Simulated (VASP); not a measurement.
# Ta (Cmce) in VASP: single point with PBEsol

Aim: the single point of Ta with PBEsol.

Everything below comes from runs of VASP 6.6.1. Logs are shortened: lines on timing, memory, paths and dates and some standing lists are left out, and cuts for length are marked.

## (1) The cell of the first run

It takes space group Cmce (No. 64, orthorhombic). Conventional cell: a = 5.585 Å, b = 3.691 Å, c = 7.528 Å, α = 90.00°, β = 90.00°, γ = 90.00°. Within 2.8 Å of Ta (site symmetry m) lie 3 Ta at 2.08 to 2.72 Å.

## (2) Single point, PBEsol

Contents of INCAR:

```
PREC = Accurate ; ENCUT = 500
EDIFF = 1E-6 ; ISMEAR = 0
SIGMA = 0.1 ; LREAL = F
LASPH = T ; NELM = 120
ALGO = Normal ; ISIF = 2
LWAVE = F ; LCHARG = F
GGA = PS ; NBANDS = 30
GGA_COMPAT = F
```

Contents of KPOINTS:

```
regular mesh
0
Gamma
  6 6 4
```

Contents of POSCAR:

```
Ta
1.0
    2.7922747574     -1.8454800085      0.0000000000
    2.7922747574      1.8454800085      0.0000000000
    0.0000000000      0.0000000000      7.5281728814
Ta
4
Direct
    0.8500000000      0.1500000000      0.1170000000
    0.6500000000      0.3500000000      0.6170000000
    0.1500000000      0.8500000000      0.8830000000
    0.3500000000      0.6500000000      0.3830000000
```

Potentials or basis: VASP PAW PBE potentials, release 64 (Ta_pv).

On the command line:

```
$ cat potpaw_PBE.64/Ta_pv/POTCAR > POTCAR
$ mpirun -np 1 vasp_std > vasp.out
```

OUTCAR:

```text
PREC = Accurate
   ENCUT = 500
   EDIFF = 1E-6
   ISMEAR = 0
   LREAL = F
   LASPH = T
   NELM = 120
   ISIF = 2
   GGA = PS

 ion  position               nearest neighbor table
   1  0.850  0.150  0.117-   3 2.08   4 2.72   4 2.72   3 3.13   3 3.38   3 3.38   4 3.44   4 3.44

   2  0.650  0.350  0.617-   4 2.08   3 2.72   3 2.72   4 3.13   4 3.38   4 3.38   3 3.44   3 3.44

   3  0.150  0.850  0.883-   1 2.08   2 2.72   2 2.72   1 3.13   1 3.38   1 3.38   2 3.44   2 3.44

   4  0.350  0.650  0.383-   2 2.08   1 2.72   1 2.72   2 3.13   2 3.38   2 3.38   1 3.44   1 3.44

  LATTYP: Found a base centered orthorhombic cell.
 ALAT       =     3.6909600170
 B/A-ratio  =     1.5130344109
 C/A-ratio  =     2.0396246090

  Lattice vectors:

 A1 = (  -2.7922747574,  -1.8454800085,   0.0000000000)
 A2 = (   2.7922747574,  -1.8454800085,   0.0000000000)
 A3 = (   0.0000000000,   0.0000000000,   7.5281728814)

Analysis of symmetry for initial positions (statically):
=====================================================================
 Subroutine PRICEL returns:
 Original cell was already a primitive cell.

 Routine SETGRP: Setting up the symmetry group for a
 base centered orthorhombic supercell.

 Subroutine GETGRP returns: Found  8 space group operations
 (whereof  4 operations were pure point group operations)
 out of a pool of  8 trial point group operations.

The static configuration has the point symmetry C_2h.
 The point group associated with its full space group is D_2h.

Analysis of symmetry for dynamics (positions and initial velocities):
=====================================================================
 Subroutine PRICEL returns:
 Original cell was already a primitive cell.

 Routine SETGRP: Setting up the symmetry group for a
 base centered orthorhombic supercell.

 Subroutine GETGRP returns: Found  8 space group operations
 (whereof  4 operations were pure point group operations)
 out of a pool of  8 trial point group operations.

The dynamic configuration has the point symmetry C_2h.
 The point group associated with its full space group is D_2h.

 Subroutine INISYM returns: Found  8 space group operations
 (whereof  4 operations are pure point group operations),
 and found     1 'primitive' translations

----------------------------------------------------------------------------------------

                                     Primitive cell

  volume of cell :      77.5867

  direct lattice vectors                    reciprocal lattice vectors
     2.792274757 -1.845480009  0.000000000     0.179065473 -0.270932222  0.000000000
     2.792274757  1.845480009  0.000000000     0.179065473  0.270932222  0.000000000
     0.000000000  0.000000000  7.528172881     0.000000000  0.000000000  0.132834356

  length of vectors
     3.347027753  3.347027753  7.528172881     0.324759469  0.324759469  0.132834356

  position of ions in fractional coordinates (direct lattice)
     0.850000000  0.150000000  0.117000000
     0.650000000  0.350000000  0.617000000
     0.150000000  0.850000000  0.883000000
     0.350000000  0.650000000  0.383000000

  ion indices of the primitive-cell ions
   primitive index   ion index
                 1           1
                 2           2
                 3           3
                 4           4

----------------------------------------------------------------------------------------

 KPOINTS: regular mesh

Automatic generation of k-mesh.
 Grid dimensions read from file:
 generate k-points for:    6    6    4

 Generating k-lattice:

  Cartesian coordinates                     Fractional coordinates (reciprocal lattice)
     0.029844245 -0.045155370  0.000000000     0.166666667  0.000000000  0.000000000
     0.029844245  0.045155370  0.000000000     0.000000000  0.166666667  0.000000000
     0.000000000  0.000000000  0.033208589     0.000000000  0.000000000  0.250000000

  Length of vectors
     0.054126578  0.054126578  0.033208589

  Shift w.r.t. Gamma in fractional coordinates (k-lattice)
     0.000000000  0.000000000  0.000000000

 Subroutine IBZKPT returns following result:
 ===========================================

 Found     39 irreducible k-points:

 Following reciprocal coordinates:
            Coordinates               Weight
  0.000000  0.000000  0.000000      1.000000
  0.166667  0.000000  0.000000      4.000000
  0.333333  0.000000  0.000000      4.000000
  0.500000 -0.000000  0.000000      2.000000
  0.166667  0.166667  0.000000      2.000000
  0.333333  0.166667  0.000000      4.000000
[... 16 lines left out ...]
  0.333333  0.333333  0.250000      4.000000
  0.500000  0.333333  0.250000      8.000000
 [... further k-points ...]
   k-points           NKPTS =     39   k-points in BZ     NKDIM =     39   number of bands    NBANDS=     30
   number of dos      NEDOS =    301   number of ions     NIONS =      4
   total plane-waves  NPLWV =  32256
   dimension x,y,z NGX =    24 NGY =   24 NGZ =   56
   dimension x,y,z NGXF=    48 NGYF=   48 NGZF=  112
   ions per type =               4
   NGX,Y,Z   is equivalent  to a cutoff of  11.92, 11.92, 12.37 a.u.
   NGXF,Y,Z  is equivalent  to a cutoff of  23.84, 23.84, 24.73 a.u.
 SYSTEM =  unknown system
   PREC   = accura    normal or accurate (medium, high low for compatibility)
   ISTART =      0    job   : 0-new  1-cont  2-samecut
   ICHARG =      2    charge: 1-file 2-atom 10-const
   ISPIN  =      1    spin polarized calculation?
   LNONCOLLINEAR =      F non collinear calculations
   LSORBIT =      F    spin-orbit coupling
   LASPH  =      T    aspherical Exc in radial PAW
   ENCUT  =  500.0 eV  36.75 Ry    6.06 a.u.   6.10  6.10 13.73*2*pi/ulx,y,z
   NELM   =    120;   NELMIN=  2; NELMDL= -5     # of ELM steps
   EDIFF  = 0.1E-05   stopping-criterion for ELM
   LREAL  =      F    real-space projection
   EDIFFG = 0.1E-04   stopping-criterion for IOM
   NSW    =      0    number of steps for IOM
   IBRION =     -1    ionic relax: 0-MD 1-quasi-New 2-CG
   NFREE  =      0    steps in history (QN), initial steepest desc. (CG)
   ISIF   =      2    stress and relaxation
   ISYM   =      2    0-nonsym 1-usesym 2-fastsym
   POTIM  = 0.5000    time-step for ionic-motion
   TEBEG  =    0.0;   TEEND  =   0.0 temperature during run
   PSTRESS=    0.0 pullay stress
   NELECT =      44.0000    total number of electrons
   NUPDOWN=      -1.0000    fix difference up-down
   EMIN   =  10.00;   EMAX   =-10.00  energy-range for DOS
   EFERMI =   0.00;   METHOD = LEGACY
   ISMEAR =     0;   SIGMA  =   0.10  broadening in eV -4-tet -1-fermi 0-gaus
   EFERMI_NEDOS =   21; number of points for ismear=-14 and -15
   IALGO  =     38    algorithm
   IMIX   =      4    mixing-type and parameters
     AMIX     =   0.40;   BMIX     =  1.00
     AMIX_MAG =   1.60;   BMIX_MAG =  1.00
  volume/ion in A,a.u.               =      19.40       130.90
  Fermi-wavevector in a.u.,A,eV,Ry     =   1.355075  2.560721 24.983406  1.836229
  Thomas-Fermi vector in A             =   2.482193
   LORBIT       =      0    0 simple, 1 ext, 2 COOP (PROOUT), +10 PAW based schemes
   GGA     = PS    functional components
   LHFCALC =     F    Hartree Fock is set to
   AEXX    =    0.0000 exact exchange contribution
   IVDW    =     0    specifies the selected vdW correction
   LEPSILON=     F    determine dielectric tensor
   LRPA    =     F    only Hartree local field effects (RPA)
 non-spin polarized calculation
 Gauss-broadening in eV      SIGMA  =   0.10
  energy-cutoff  :      500.00
  volume of cell :       77.59
 maximum number of plane-waves:      1983
   NGX = 13   NGY = 13   NGZ = 27

 number of electron      44.0000007 magnetization

 Free energy of the ion-electron system (eV)
  ---------------------------------------------------
  ext. energy  EPLUGINS =         0.00000000
  ---------------------------------------------------
  free energy    TOTEN  =       -43.69074645 eV

  energy without entropy =      -43.67698941  energy(sigma->0) =      -43.68386793

 E-fermi :   4.8602     XC(G=0): -12.1778

 val. band max:        4.8491769611   @ k =   0.3333   0.1667   0.0000
 cond. band min:       4.8638598637   @ k =  -0.3333   0.1667   0.0000
 fundamental gap:      0.0146829025
 Fermi energy:         4.8602043413

 k-point     1 :       0.0000    0.0000    0.0000
  band No.  band energies     occupation
      1     -31.6323      2.00000
      2     -31.3608      2.00000
      3     -29.3252      2.00000
      4     -29.2077      2.00000
      5     -29.2003      2.00000
      6     -29.1427      2.00000
[... 22 lines left out ...]
     29       7.6615      0.00000
     30       8.2097      0.00000

 k-point     2 :       0.1667    0.0000    0.0000
  band No.  band energies     occupation
      1     -31.6229      2.00000
      2     -31.3936      2.00000
      3     -29.3827      2.00000
      4     -29.2882      2.00000
      5     -29.2200      2.00000
      6     -29.1797      2.00000
[... 22 lines left out ...]
     29       8.3243      0.00000
     30       8.3876      0.00000

 k-point     3 :       0.3333    0.0000    0.0000
  band No.  band energies     occupation
      1     -31.5968      2.00000
      2     -31.4712      2.00000
      3     -29.4701      2.00000
      4     -29.4207      2.00000
      5     -29.2486      2.00000
      6     -29.2344      2.00000
[... 22 lines left out ...]
     29       8.9277      0.00000
     30       8.9795      0.00000

 k-point     4 :       0.5000   -0.0000    0.0000
  band No.  band energies     occupation
      1     -31.5480      2.00000
      2     -31.5480      2.00000
      3     -29.4911      2.00000
      4     -29.4911      2.00000
      5     -29.2564      2.00000
      6     -29.2564      2.00000
[... 616 lines left out ...]
     29       8.0717      0.00000
     30       8.5011      0.00000

 k-point    23 :       0.3333    0.3333    0.2500
  band No.  band energies     occupation
      1     -31.5772      2.00000
      2     -31.4204      2.00000
      3     -29.4877      2.00000
      4     -29.3722      2.00000
      5     -29.3581      2.00000
      6     -29.2357      2.00000
[... 22 lines left out ...]
     29       8.8496      0.00000
     30       9.0559      0.00000

 k-point    24 :       0.5000    0.3333    0.2500
  band No.  band energies     occupation
      1     -31.5723      2.00000
      2     -31.4454      2.00000
      3     -29.5289      2.00000
      4     -29.4458      2.00000
      5     -29.3806      2.00000
      6     -29.2979      2.00000
[... 22 lines left out ...]
     29       9.1897      0.00000
     30       9.7681      0.00000

 [... further k-points ...]

------------------------ aborting loop because EDIFF is reached ----------------------------------------

  FORCE on cell =-STRESS in cart. coord.  units (eV):
  Direction    XX          YY          ZZ          XY          YZ          ZX
  --------------------------------------------------------------------------------------
  -------------------------------------------------------------------------------------
  Total      -15.5959011      5.3634586     29.8923760      0.0000000      0.0000000      0.0000000
  in kB     -322.0579177    110.7563002    617.2824711      0.0000000      0.0000000      0.0000000
  external PRESSURE =     135.3269512 kB  Pullay stress =       0.0000000 kB

 VOLUME and BASIS-vectors are now :
 -----------------------------------------------------------------------------
  energy-cutoff  :      500.00
  volume of cell :       77.59
      direct lattice vectors                 reciprocal lattice vectors
     2.792274757 -1.845480009  0.000000000     0.179065473 -0.270932222  0.000000000
     2.792274757  1.845480009  0.000000000     0.179065473  0.270932222  0.000000000
     0.000000000  0.000000000  7.528172881     0.000000000  0.000000000  0.132834356

 POSITION                                       TOTAL-FORCE (eV/Angst)
 -----------------------------------------------------------------------------------
      2.79227     -1.29184      0.88080         0.000000      4.985183      7.502578
      2.79227     -0.55364      4.64488         0.000000     -4.985183      7.502578
      2.79227      1.29184      6.64738         0.000000     -4.985183     -7.502578
      2.79227      0.55364      2.88329         0.000000      4.985183     -7.502578
 -----------------------------------------------------------------------------------
    total drift:                                0.000000     -0.000000     -0.000000

  FREE ENERGIE OF THE ION-ELECTRON SYSTEM (eV)
  ---------------------------------------------------
  free  energy   TOTEN  =       -43.6907464539 eV

  energy  without entropy=      -43.6769894145  energy(sigma->0) =      -43.68386793
```

It took 99 s on 1 thread of Intel Xeon 8481C, shared host; peak memory 0.21 GiB.

Results:

```
Free energy            : -43.6907 eV
Pressure               : 13.5 GPa
Largest force          : 9.008 eV/Å
Band gap on the k mesh : zero (bands 22 and 23 overlap by 1.31 eV)
```

Forces in eV/Å, atoms in the order of the input:
```
Ta   0.000  4.985  7.503
Ta   0.000 -4.985  7.503
Ta   0.000 -4.985 -7.503
Ta   0.000  4.985 -7.503
```

Stress tensor (GPa, compression positive):
```
-32.21   0.00   0.00
  0.00  11.08   0.00
  0.00   0.00  61.73
```

Caveat: atoms lie so close that the PAW spheres overlap strongly, which falsifies energies and pressures; the stress differs along the axes, from -32 to 62 GPa; the PAW data sets were made with another functional, which shifts forces and pressure a little; spin-orbit coupling is left out, which moves the levels of the heavy elements.
